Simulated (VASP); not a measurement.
A run of VASP 6.6.1 is set up as follows.

Contents of INCAR:

```
SYSTEM = NaVCo2Cl6
PREC     = Accurate       ! precision mode
ENCUT    = 600            ! plane-wave cutoff, eV
EDIFF    = 1E-6           ! SCF threshold, eV
ISMEAR   = -1             ! smearing method
SIGMA    = 0.1            ! smearing width, eV
LREAL    = .False.        ! projectors in reciprocal space
LASPH    = .True.         ! aspherical terms in the spheres
NELM     = 120            ! most SCF steps
ALGO     = Normal         ! electronic algorithm
ISIF     = 2              ! what is computed and relaxed
LWAVE    = .False.        ! write WAVECAR
LCHARG   = .False.        ! write CHGCAR
GGA      = PE             ! functional
NBANDS   = 51             ! bands
GGA_COMPAT= .False.
```

Contents of KPOINTS:

```
regular mesh
0
Gamma
  3 3 3
  0 0 0
```

POSCAR

```
NaVCo2Cl6
1.0
    0.0000000000      4.7989290000      4.7989290000
    4.7989290000      0.0000000000      4.7989290000
    4.7989290000      4.7989290000      0.0000000000
Co Na V Cl
2 1 1 6
Direct
    0.2500000000      0.2500000000      0.2500000000
    0.7500000000      0.7500000000      0.7500000000
    0.5000000000      0.5000000000      0.5000000000
    0.0000000000      0.0000000000      0.0000000000
    0.2313500000      0.7686500000      0.7686500000
    0.7686500000      0.2313500000      0.7686500000
    0.7686500000      0.2313500000      0.2313500000
    0.2313500000      0.7686500000      0.2313500000
    0.7686500000      0.7686500000      0.2313500000
    0.2313500000      0.2313500000      0.7686500000
```

Potentials or basis: VASP PAW PBE potentials, release 64 (Co, Na_pv, V_sv, Cl).

Command:

```sh
$ cat potpaw_PBE.64/Co/POTCAR potpaw_PBE.64/Na_pv/POTCAR potpaw_PBE.64/V_sv/POTCAR potpaw_PBE.64/Cl/POTCAR > POTCAR
$ mpirun -np 1 vasp_std > vasp.out
```

(1) Predict the largest force.

(2) Estimate the pressure.

(3) Estimate the band gap on the k mesh.

Results:

(1) 1.109 eV/Å.

(2) 4.2 GPa.

(3) zero (bands 40 and 41 overlap by 0.06 eV).

Caveat: the k points lie up to 0.38 Å⁻¹ apart; the run has no spin polarisation; semilocal functionals often make such compounds metallic where correlation or magnetic order opens a gap, which also shifts bond lengths; forces of over 1 eV/Å act on the atoms, so gaps and moduli don't describe the material at rest.

The PBE single point behind this (10 atoms in its input) took 2 min of wall time on one MPI rank of Intel Xeon 8481C. The host was shared with other jobs.
